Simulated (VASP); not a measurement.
Crystal: BP.

```
B P
1.0
     3.11305    0.00000    0.00000
     0.00000    3.11305    0.00000
     0.00000    0.00000    4.66812
B P
2 2
Direct
  0.00000 0.00000 0.00000
  0.50000 0.50000 0.50000
  0.00000 0.50000 0.25000
  0.50000 0.00000 0.75000
```

Base run:

* Program: VASP 6.6.1
* Functional: PBE
* Potentials or basis: VASP PAW PBE potentials, release 64 (B, P)
* Cutoff: 500 eV
* k mesh: 6 × 6 × 4
* Occupations: gaussian, width 0.1 eV
* Spin: no spin polarisation

Its results: band gap on the k mesh 0.85 eV; pressure 6.6 GPa.

**Question.** The run is repeated on the same cell with these changes: k mesh from 6 × 6 × 4 to 10 × 10 × 6; occupations from gaussian, width 0.1 eV to gaussian, width 0.02 eV. What comes out?

**Answer.** Band gap on the k mesh 0.75 eV; pressure 6.5 GPa.

Caveats: the stress differs along the axes, from -5 to 13 GPa (at least some runs); the stress differs along the axes, from -5 to 12 GPa (at least some runs); semilocal functionals underestimate gaps, and a narrow one can read as zero (at least some runs).

A k mesh can miss the band edges.

Time and hardware: of two timed runs behind this (PBE single point; inputs of 4 atoms), the shorter took 23 s of wall time and the longer 46 s, on one MPI rank of Intel Xeon Platinum 8259CL (Skylake/Cascade Lake). Launch command: `mpirun -np 1 vasp_std > vasp.out`. The hosts were shared with other jobs.
